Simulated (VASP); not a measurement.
Set up this calculation in VASP 6.6.1, as the native input.

| Item | Value |
| --- | --- |
| Task | single point |
| Functional | PBEsol |
| Potentials or basis | VASP PAW PBE potentials, release 64 (Tm) |
| Cutoff | 690 eV |
| k mesh | 9 × 9 × 5 |
| Occupations | fermi-dirac, width 0.05 eV |
| Spin | no spin polarisation |
| Dipole correction | no |
| Second try | not_converged |
| Further INCAR settings | ALGO = All; EDIFF = 1e-06; NBANDS = 30 |

The structure of Tm lies in POSCAR:

```
Tm
1.0
    3.5375000000      0.0000000000      0.0000000000
   -1.7687500000      3.0635648659      0.0000000000
    0.0000000000      0.0000000000      5.5546000000
Tm
2
Direct
    0.6666666667      0.3333333333      0.7500000000
    0.3333333333      0.6666666667      0.2500000000
```

The input as run:

INCAR

```
ALGO     = All            # electronic algorithm
EDIFF    = 1E-6           # SCF threshold, eV
ENCUT    = 690            # plane-wave cutoff, eV
GGA      = PS             # functional
GGA_COMPAT= F            
ISEARCH  = 1            
ISIF     = 2              # what is computed and relaxed
ISMEAR   = -1             # smearing method
KPAR     = 4            
LASPH    = T              # aspherical terms in the spheres
LCHARG   = F              # write CHGCAR
LMAXMIX  = 6              # l up to which the mixer works
LREAL    = F              # projectors in reciprocal space
LWAVE    = F              # write WAVECAR
NBANDS   = 30             # bands
NELM     = 300            # most SCF steps
PREC     = Accurate       # precision mode
SIGMA    = 0.05           # smearing width, eV
```

KPOINTS

```
k-points
0
Gamma
  9 9 5
```

Potentials or basis: VASP PAW PBE potentials, release 64 (Tm).

Run with:

```sh
$ cat potpaw_PBE.64/Tm/POTCAR > POTCAR
$ mpirun -np 4 vasp_std > vasp.out
```

It gave:

| Item | Value |
| --- | --- |
| Pressure | 0.9 GPa |
| Band gap on the k mesh | zero (bands 23 and 24 overlap by 0.42 eV) |

Caveat: the PAW data sets were made with another functional, which shifts forces and pressure a little; spin-orbit coupling is left out, which moves the levels of the heavy elements; semilocal functionals describe open f shells poorly, which spoils levels, moments and volumes.

Wall time 2 min on 4 MPI ranks on Intel(R) Xeon(R) Platinum 8488C (Sapphire Rapids), on a shared host, peak memory 0.33 GiB a rank.
